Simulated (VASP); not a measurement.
Set up this calculation in VASP 6.6.1, as the native input.

```
Task                   : single point
Functional             : PBE
Dispersion             : D3(BJ)
Potentials or basis    : VASP PAW PBE potentials, release 64 (Co)
Cutoff                 : 520 eV
k mesh                 : 15 × 15 × 1
Occupations            : methfessel-paxton, width 0.1 eV
Spin                   : collinear spin, ferromagnetic start
Starting moments       : [1.356, 1.784, 1.911, 1.993] μB
Dipole correction      : yes
Further INCAR settings : ALGO = Normal; EDIFF = 1e-06; NBANDS = 30; NELMDL = -8
```

The structure of Co lies in POSCAR:

```
Co
1.0
    2.5151588679      0.0000000288      0.0000000000
   -1.2575794589      2.1781914598      0.0000000000
    0.0000000000      0.0000000000     27.6015889177
Co
4
Direct
    0.6666666667      0.3333333333      0.5704542122
    0.3333333333      0.6666666667      0.6405072776
    0.6666666667      0.3333333333      0.7138143519
    0.3333333333      0.6666666667      0.7835074234
```

The input as run:

INCAR

```
  ALGO = Normal
  DIPOL = 0.5 0.5 0.677
  EDIFF = 1E-6
  ENCUT = 520
  GGA = PE
  GGA_COMPAT = F
  IDIPOL = 3
  ISIF = 2
  ISMEAR = 1
  ISPIN = 2
  IVDW = 12
  LASPH = T
  LCHARG = T
  LDIPOL = T
  LELF = T
  LMAXMIX = 4
  LORBIT = 11
  LREAL = F
  LVACPOTAV = T
  LVHAR = T
  LWAVE = F
  MAGMOM = 1.356 1.784 1.911 1.993
  NBANDS = 30
  NELM = 200
  NELMDL = -8
  PREC = Accurate
  SIGMA = 0.1
```

KPOINTS

```
k-points
0
Gamma
  15 15 1
```

Potentials or basis: VASP PAW PBE potentials, release 64 (Co).

Launch:

```sh
$ cat potpaw_PBE.64/Co/POTCAR > POTCAR
$ mpirun -np 1 vasp_std > vasp.out
```

Results of the run:

```
Largest force                                         : 0.164 eV/Å
Net moment                                            : 6.86 μB per cell
Site moments                                          : Co +1.78, +1.68 (each value once) μB
Valence electrons inside the program's atomic spheres : Co 8.12, 8.27, 8.28 (each value once)
Dispersion energy per atom                            : -0.300 eV
```

Run time: 20 min on 1 thread of Oxide Virtual Turin-like Processor, on a shared host, peak memory 0.4 GiB.
